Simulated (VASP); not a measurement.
# InAs (F-43m) in VASP: single point with PBEsol

Aim: the single point of InAs with PBEsol.

Program: VASP 6.6.1. These are calculated values, not measurements. Logs are shortened: lines on timing, memory, paths and dates and some standing lists are left out, and cuts for length are marked.

## 1. The cell of the first run

The structure is cubic, space group F-43m (No. 216). The conventional cell has a = 6.087 Å, b = 6.087 Å, c = 6.087 Å, α = 90.00°, β = 90.00°, γ = 90.00°. In (site symmetry -43m) has 4 As at 2.64 Å within 3.5 Å. As (site symmetry -43m) has 4 In at 2.64 Å within 3.5 Å.

## 2. Single point, PBEsol

File INCAR:

```
SYSTEM = InAs
PREC = Accurate
ENCUT = 500
EDIFF = 1E-6
ISMEAR = 0
SIGMA = 0.1
LREAL = .False.
LASPH = .True.
NELM = 120
ALGO = Normal
ISIF = 2
LWAVE = .False.
LCHARG = .False.
GGA = PS
NBANDS = 16
GGA_COMPAT = .False.
```

File KPOINTS:

```
regular mesh
0
Gamma
  12 12 12
  0 0 0
```

File POSCAR:

```
InAs
1.0
    0.0000000000      3.0435309287      3.0435309287
    3.0435309287      0.0000000000      3.0435309287
    3.0435309287      3.0435309287      0.0000000000
In As
1 1
Direct
    0.0000000000      0.0000000000      0.0000000000
    0.2500000000      0.2500000000      0.2500000000
```

Potentials or basis: VASP PAW PBE potentials, release 64 (In_d, As).

Run with:

```bash
$ cat potpaw_PBE.64/In_d/POTCAR potpaw_PBE.64/As/POTCAR > POTCAR
$ mpirun -np 1 vasp_std > vasp.out
```

OUTCAR:

```text
SYSTEM = InAs
   PREC = Accurate
   ENCUT = 500
   EDIFF = 1E-6
   ISMEAR = 0
   LREAL = .False.
   LASPH = .True.
   NELM = 120
   ISIF = 2
   GGA = PS

 ion  position               nearest neighbor table
   1  0.000  0.000  0.000-   2 2.64   2 2.64   2 2.64   2 2.64
   2  0.250  0.250  0.250-   1 2.64   1 2.64   1 2.64   1 2.64

  LATTYP: Found a face centered cubic cell.
 ALAT       =     6.0870618574

  Lattice vectors:

 A1 = (   0.0000000000,   3.0435309287,   3.0435309287)
 A2 = (   3.0435309287,   0.0000000000,   3.0435309287)
 A3 = (   3.0435309287,   3.0435309287,   0.0000000000)

Analysis of symmetry for initial positions (statically):
=====================================================================
 Subroutine PRICEL returns:
 Original cell was already a primitive cell.

 Routine SETGRP: Setting up the symmetry group for a
 face centered cubic supercell.

 Subroutine GETGRP returns: Found 24 space group operations
 (whereof 24 operations were pure point group operations)
 out of a pool of 48 trial point group operations.

The static configuration has the point symmetry T_d .

Analysis of symmetry for dynamics (positions and initial velocities):
=====================================================================
 Subroutine PRICEL returns:
 Original cell was already a primitive cell.

 Routine SETGRP: Setting up the symmetry group for a
 face centered cubic supercell.

 Subroutine GETGRP returns: Found 24 space group operations
 (whereof 24 operations were pure point group operations)
 out of a pool of 48 trial point group operations.

The dynamic configuration has the point symmetry T_d .

 Subroutine INISYM returns: Found 24 space group operations
 (whereof 24 operations are pure point group operations),
 and found     1 'primitive' translations

----------------------------------------------------------------------------------------

                                     Primitive cell

  volume of cell :      56.3849

  direct lattice vectors                    reciprocal lattice vectors
     0.000000000  3.043530929  3.043530929    -0.164282871  0.164282871  0.164282871
     3.043530929  0.000000000  3.043530929     0.164282871 -0.164282871  0.164282871
     3.043530929  3.043530929  0.000000000     0.164282871  0.164282871 -0.164282871

  length of vectors
     4.304202717  4.304202717  4.304202717     0.284546280  0.284546280  0.284546280

  position of ions in fractional coordinates (direct lattice)
     0.000000000  0.000000000  0.000000000
     0.250000000  0.250000000  0.250000000

  ion indices of the primitive-cell ions
   primitive index   ion index
                 1           1
                 2           2

----------------------------------------------------------------------------------------

 KPOINTS: regular mesh

Automatic generation of k-mesh.
 Grid dimensions read from file:
 generate k-points for:   12   12   12

 Generating k-lattice:

  Cartesian coordinates                     Fractional coordinates (reciprocal lattice)
    -0.013690239  0.013690239  0.013690239     0.083333333  0.000000000  0.000000000
     0.013690239 -0.013690239  0.013690239     0.000000000  0.083333333  0.000000000
     0.013690239  0.013690239 -0.013690239     0.000000000  0.000000000  0.083333333

  Length of vectors
     0.023712190  0.023712190  0.023712190

  Shift w.r.t. Gamma in fractional coordinates (k-lattice)
     0.000000000  0.000000000  0.000000000

 Subroutine IBZKPT returns following result:
 ===========================================

 Found     72 irreducible k-points:

 Following reciprocal coordinates:
            Coordinates               Weight
  0.000000  0.000000  0.000000      1.000000
  0.083333  0.000000  0.000000      8.000000
  0.166667  0.000000  0.000000      8.000000
  0.250000  0.000000  0.000000      8.000000
  0.333333  0.000000  0.000000      8.000000
  0.416667  0.000000  0.000000      8.000000
[... 16 lines left out ...]
  0.500000  0.166667  0.000000     24.000000
 -0.416667  0.166667  0.000000     24.000000
 [... further k-points ...]
   k-points           NKPTS =     72   k-points in BZ     NKDIM =     72   number of bands    NBANDS=     16
   number of dos      NEDOS =    301   number of ions     NIONS =      2
   total plane-waves  NPLWV =  32768
   dimension x,y,z NGX =    32 NGY =   32 NGZ =   32
   dimension x,y,z NGXF=    64 NGYF=   64 NGZF=   64
   ions per type =               1   1
   NGX,Y,Z   is equivalent  to a cutoff of  12.36, 12.36, 12.36 a.u.
   NGXF,Y,Z  is equivalent  to a cutoff of  24.72, 24.72, 24.72 a.u.
 SYSTEM =  InAs
   PREC   = accura    normal or accurate (medium, high low for compatibility)
   ISTART =      0    job   : 0-new  1-cont  2-samecut
   ICHARG =      2    charge: 1-file 2-atom 10-const
   ISPIN  =      1    spin polarized calculation?
   LNONCOLLINEAR =      F non collinear calculations
   LSORBIT =      F    spin-orbit coupling
   LASPH  =      T    aspherical Exc in radial PAW
   ENCUT  =  500.0 eV  36.75 Ry    6.06 a.u.   7.85  7.85  7.85*2*pi/ulx,y,z
   NELM   =    120;   NELMIN=  2; NELMDL= -5     # of ELM steps
   EDIFF  = 0.1E-05   stopping-criterion for ELM
   LREAL  =      F    real-space projection
   EDIFFG = 0.1E-04   stopping-criterion for IOM
   NSW    =      0    number of steps for IOM
   IBRION =     -1    ionic relax: 0-MD 1-quasi-New 2-CG
   NFREE  =      0    steps in history (QN), initial steepest desc. (CG)
   ISIF   =      2    stress and relaxation
   ISYM   =      2    0-nonsym 1-usesym 2-fastsym
   POTIM  = 0.5000    time-step for ionic-motion
   TEBEG  =    0.0;   TEEND  =   0.0 temperature during run
   PSTRESS=    0.0 pullay stress
   NELECT =      18.0000    total number of electrons
   NUPDOWN=      -1.0000    fix difference up-down
   EMIN   =  10.00;   EMAX   =-10.00  energy-range for DOS
   EFERMI =   0.00;   METHOD = LEGACY
   ISMEAR =     0;   SIGMA  =   0.10  broadening in eV -4-tet -1-fermi 0-gaus
   EFERMI_NEDOS =   21; number of points for ismear=-14 and -15
   IALGO  =     38    algorithm
   IMIX   =      4    mixing-type and parameters
     AMIX     =   0.40;   BMIX     =  1.00
     AMIX_MAG =   1.60;   BMIX_MAG =  1.00
  volume/ion in A,a.u.               =      28.19       190.25
  Fermi-wavevector in a.u.,A,eV,Ry     =   1.118866  2.114350 17.032595  1.251860
  Thomas-Fermi vector in A             =   2.255500
   LORBIT       =      0    0 simple, 1 ext, 2 COOP (PROOUT), +10 PAW based schemes
   GGA     = PS    functional components
   LHFCALC =     F    Hartree Fock is set to
   AEXX    =    0.0000 exact exchange contribution
   IVDW    =     0    specifies the selected vdW correction
   LEPSILON=     F    determine dielectric tensor
   LRPA    =     F    only Hartree local field effects (RPA)
 non-spin polarized calculation
 Gauss-broadening in eV      SIGMA  =   0.10
  energy-cutoff  :      500.00
  volume of cell :       56.38
 maximum number of plane-waves:      1459
   NGX = 15   NGY = 15   NGZ = 15

 number of electron      17.9999992 magnetization

 Free energy of the ion-electron system (eV)
  ---------------------------------------------------
  ext. energy  EPLUGINS =         0.00000000
  ---------------------------------------------------
  free energy    TOTEN  =        -8.49064870 eV

  energy without entropy =       -8.49049577  energy(sigma->0) =       -8.49057223

 E-fermi :   4.2345     XC(G=0):  -9.1984

 val. band max:        4.1740618580   @ k =   0.0000   0.0000   0.0000
 cond. band min:       4.8890607358   @ k =   0.0833   0.0000   0.0000
 fundamental gap:      0.7149988778
 Fermi energy:         4.2344931051

 k-point     1 :       0.0000    0.0000    0.0000
  band No.  band energies     occupation
      1     -10.1178      2.00000
      2     -10.1178      2.00000
      3     -10.1178      2.00000
      4      -9.9979      2.00000
      5      -9.9979      2.00000
      6      -7.5893      2.00000
[... 8 lines left out ...]
     15      13.7887      0.00000
     16      13.7887      0.00000

 k-point     2 :       0.0833    0.0000    0.0000
  band No.  band energies     occupation
      1     -10.1266      2.00000
      2     -10.1152      2.00000
      3     -10.1152      2.00000
      4      -9.9979      2.00000
      5      -9.9979      2.00000
      6      -7.5187      2.00000
[... 8 lines left out ...]
     15      13.1929      0.00000
     16      13.1929      0.00000

 k-point     3 :       0.1667    0.0000    0.0000
  band No.  band energies     occupation
      1     -10.1500      2.00000
      2     -10.1085      2.00000
      3     -10.1085      2.00000
      4      -9.9978      2.00000
      5      -9.9978      2.00000
      6      -7.3146      2.00000
[... 8 lines left out ...]
     15      12.6868      0.00000
     16      12.6868      0.00000

 k-point     4 :       0.2500    0.0000    0.0000
  band No.  band energies     occupation
      1     -10.1802      2.00000
      2     -10.1002      2.00000
      3     -10.1002      2.00000
      4      -9.9967      2.00000
      5      -9.9967      2.00000
      6      -7.0022      2.00000
[... 8 lines left out ...]
     15      12.6471      0.00000
     16      12.6471      0.00000
[... 324 lines left out ...]
 k-point    22 :       0.4167    0.1667    0.0000
  band No.  band energies     occupation
      1     -10.2345      2.00000
      2     -10.0824      2.00000
      3     -10.0766      2.00000
      4     -10.0066      2.00000
      5      -9.9868      2.00000
      6      -6.3227      2.00000
[... 8 lines left out ...]
     15      14.1143      0.00000
     16      14.8434      0.00000

 k-point    23 :       0.5000    0.1667    0.0000
  band No.  band energies     occupation
      1     -10.2447      2.00000
      2     -10.0814      2.00000
      3     -10.0748      2.00000
      4     -10.0019      2.00000
      5      -9.9881      2.00000
      6      -6.0608      2.00000
[... 8 lines left out ...]
     15      14.3997      0.00000
     16      14.9116      0.00000

 k-point    24 :      -0.4167    0.1667    0.0000
  band No.  band energies     occupation
      1     -10.2445      2.00000
      2     -10.0818      2.00000
      3     -10.0763      2.00000
      4      -9.9972      2.00000
      5      -9.9920      2.00000
      6      -6.0199      2.00000
[... 8 lines left out ...]
     15      13.7536      0.00000
     16      14.1303      0.00000

 [... further k-points ...]
[... 5 lines left out ...]
  --------------------------------------------------------------------------------------
  -------------------------------------------------------------------------------------
  Total        0.0303379      0.0303379      0.0303379     -0.0000000     -0.0000000     -0.0000000
  in kB        0.8620497      0.8620497      0.8620497     -0.0000000     -0.0000000     -0.0000000
  external PRESSURE =       0.8620497 kB  Pullay stress =       0.0000000 kB

 VOLUME and BASIS-vectors are now :
 -----------------------------------------------------------------------------
  energy-cutoff  :      500.00
  volume of cell :       56.38
      direct lattice vectors                 reciprocal lattice vectors
     0.000000000  3.043530929  3.043530929    -0.164282871  0.164282871  0.164282871
     3.043530929  0.000000000  3.043530929     0.164282871 -0.164282871  0.164282871
     3.043530929  3.043530929  0.000000000     0.164282871  0.164282871 -0.164282871

 POSITION                                       TOTAL-FORCE (eV/Angst)
 -----------------------------------------------------------------------------------
      0.00000      0.00000      0.00000         0.000000      0.000000      0.000000
      1.52177      1.52177      1.52177        -0.000000     -0.000000     -0.000000
 -----------------------------------------------------------------------------------
    total drift:                               -0.000000     -0.000000     -0.000000

  FREE ENERGIE OF THE ION-ELECTRON SYSTEM (eV)
  ---------------------------------------------------
  free  energy   TOTEN  =        -8.4906486950 eV

  energy  without entropy=       -8.4904957651  energy(sigma->0) =       -8.49057223
```

It took 35 s on 1 thread of Intel Xeon 8481C, shared host; peak memory 0.22 GiB.

What came out:

```yaml
Free_energy: -8.4906 eV
Pressure: 0.1 GPa
Band_gap_on_the_k_mesh: zero (filled and empty bands touch)
```

Caveat: semilocal functionals underestimate gaps, and a narrow one can read as zero; the PAW data sets were made with another functional, which shifts forces and pressure a little; spin-orbit coupling is left out, which moves the levels of the heavy elements.

The gap in the log of VASP goes by the Fermi energy; the results here count the filled bands.